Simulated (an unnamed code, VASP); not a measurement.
## One calculation of CdSiSb2, two programs

Contents of INCAR:

```
ALGO = Normal
EDIFF = 1E-6
ENCUT = 520
GGA = PE
ISIF = 2
ISMEAR = -1
LASPH = T
LCHARG = F
LREAL = F
LWAVE = F
NBANDS = 21
NELM = 100
PREC = Accurate
SIGMA = 0.02
```

KPOINTS

```
k-points
0
Gamma
  6 6 4
```

The input POSCAR:

```
CdSiSb2
1.0
    4.3462136371      0.0000000000      0.0000000000
    0.0000000000      4.3462136371      0.0000000000
    0.0000000000      0.0000000000      6.4620353500
Cd Sb Si
1 2 1
Direct
    0.0000000000      0.0000000000      0.0000000000
    0.0000000000      0.5000000000      0.2671719489
    0.5000000000      0.0000000000      0.7328280511
    0.5000000000      0.5000000000      0.5000000000
```

Input for the unnamed code:

```yaml
crystal:
  lattice:
    - [4.3462136371, 0.0, 0.0]
    - [0.0, 4.3462136371, 0.0]
    - [0.0, 0.0, 6.46203535]
  atoms:
    - { symbol: Cd, position: [0.0, 0.0, 0.0] }
    - { symbol: Sb, position: [0.0, 0.5, 0.2671719489] }
    - { symbol: Si, position: [0.5, 0.5, 0.5] }
    - { symbol: Sb, position: [0.5, 0.0, 0.7328280511] }
kpoints:
  mp_grid: { grid: [6, 6, 4] }
  band_path:
    path:
      - [[0.0, 0.0, 0.0], [0.0, 0.5, 0.0], [0.5, 0.5, 0.0], [0.0, 0.0, 0.0], [0.0, 0.0, 0.5], [0.0, 0.5, 0.5], [0.5, 0.5, 0.5], [0.0, 0.0, 0.5]]
      - [[0.0, 0.5, 0.0], [0.0, 0.5, 0.5]]
      - [[0.5, 0.5, 0.0], [0.5, 0.5, 0.5]]
    npoints: 10
hamiltonian:
  xc: pbe
scf:
  occupations: { method: fermi_dirac, width: 0.02 }
  n_extra_bands: 5
output:
  forces: true
  stress: true
  eigenvalues: true
```

Alike in both runs: task single point; functional PBE; k mesh 6 × 6 × 4; occupations fermi-dirac, width 0.02 eV; no spin polarisation.

|  | VASP | unnamed code |
| --- | --- | --- |
| version | VASP 6.6.1 | unnamed code |
| potentials or method | VASP PAW PBE potentials, release 64 (Cd, Sb, Si) | plane waves, PAW |
| plane-wave cutoff (eV) | 520 | 420 |
| valence electrons in the cell | 26 | 54 |

The unnamed code gave:

```
pressure (GPa)                     : 1.4
rms of the force components (eV/Å) : 0.007
```

Q: Which values does VASP return?

A: Pressure (GPa): 1.5; rms of the force components (eV/Å): 0.003.

VASP's potentials hold 26 valence electrons a cell and the unnamed code's 54, so a difference there can come from the potentials and not from the codes.

Neither program's run includes spin-orbit coupling.
